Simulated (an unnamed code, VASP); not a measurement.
RbLiGe2S2: VASP beside the unnamed code

File INCAR:

```
PREC     = Accurate       # precision mode
ENCUT    = 600            # plane-wave cutoff, eV
EDIFF    = 1E-6           # SCF threshold, eV
ISMEAR   = 0              # smearing method
SIGMA    = 0.1            # smearing width, eV
LREAL    = False          # projectors in reciprocal space
LASPH    = True           # aspherical terms in the spheres
NELM     = 100            # most SCF steps
ALGO     = Normal         # electronic algorithm
ISIF     = 3              # what is computed and relaxed
LWAVE    = False          # write WAVECAR
LCHARG   = False          # write CHGCAR
GGA      = PE             # functional
IBRION   = 2              # ionic algorithm
NSW      = 90             # ionic steps
EDIFFG   = -0.04          # ionic threshold
```

Contents of KPOINTS:

```
Automatic mesh
0
Gamma
  6 6 4
```

File POSCAR:

```
RbLiGe2S2
1.0
    4.4215916600      0.0000000000      0.0000000000
   -2.2107958300      3.8292107000      0.0000000000
    0.0000000000      0.0000000000      7.3459083400
Rb Li Ge S
1 1 2 2
Direct
    0.0000000000      0.0000000000      0.0000000000
    0.0000000000      0.0000000000      0.5000000000
    0.6666666700      0.3333333300      0.6592910300
    0.3333333300      0.6666666700      0.3407089700
    0.6666666700      0.3333333300      0.2673510000
    0.3333333300      0.6666666700      0.7326490000
```

Input for the unnamed code:

```yaml
crystal:
  lattice:
    - [4.42159166, 0.0, 0.0]
    - [-2.21079583, 3.8292107, 0.0]
    - [0.0, 0.0, 7.34590834]
  atoms:
    - { symbol: Rb, position: [0.0, 0.0, 0.0] }
    - { symbol: Li, position: [0.0, 0.0, 0.5] }
    - { symbol: Ge, position: [0.66666667, 0.33333333, 0.65929103] }
    - { symbol: Ge, position: [0.33333333, 0.66666667, 0.34070897] }
    - { symbol: S, position: [0.66666667, 0.33333333, 0.267351] }
    - { symbol: S, position: [0.33333333, 0.66666667, 0.732649] }
basis:
  ecutwfc: 420
kpoints:
  mp_grid: { grid: [6, 6, 4] }
hamiltonian:
  xc: pbe
scf:
  occupations: { method: gaussian, width: 0.1 }
  lower_state_search: "off"
output:
  forces: true
  stress: true
  eigenvalues: true
relax:
  adjacent_minimum: "off"
  f_tol: 0.04
  max_steps: 70
  cell: { stress_tol: 0.4 }
```

Change from the starting cell: species swapped into the LiSmCu2P2 type (P-3m1, No. 164).

Alike in both runs: task relaxation of cell and atoms; functional PBE; k mesh 6 × 6 × 4; occupations gaussian, width 0.1 eV; no spin polarisation.

```csv
,VASP,unnamed code
version,VASP 6.6.1,unnamed code
potentials or method,"VASP PAW PBE potentials, release 64 (Rb_sv, Li_sv, Ge_d, S)","scalar-relativistic, plane waves, PAW"
plane-wave cutoff (eV),600,420
valence electrons in the cell,52,52
```

The unnamed code gave:

| Item | Value |
| --- | --- |
| gap on the k mesh at the Fermi level, each at its own relaxed structure (eV) | none |
| relaxed volume (Å³/atom) | 25.41 |
| relaxed length of the cell vector where the two differ most in proportion (Å) | 10.296 |

**Question.** Estimate VASP's values.

**Answer.** gap on the k mesh at the Fermi level, each at its own relaxed structure (eV): none; relaxed volume (Å³/atom): 25.28; relaxed length of the cell vector where the two differ most in proportion (Å): 10.173.

A gap of «none» marks a metal or a gap that the smearing closes.

Noted on VASP's run: the cutoff is under 1.25 times that of the potentials, so the pressure is a little rough; the volume moved by over 15 %.

Run times:

|  | VASP | unnamed code |
| --- | --- | --- |
| wall time | not given | 40 s |
| run on | 1 core | 1 thread |
| processor | Intel Xeon 6975P-C (Granite Rapids) | AMD EPYC 9R45 (Zen 5) |
| launch command | `mpirun -np 1 vasp_std > vasp.out` | `dft run input.yaml --threads 1 --pin off --max-ram 2560MiB --backend cpu --events-out ev --progress --plain --runs-dir out` |

Each run was timed once on a shared host, so it is rough. The unnamed code's time covers its whole relaxation, of 15 steps. The unnamed code was a development build.
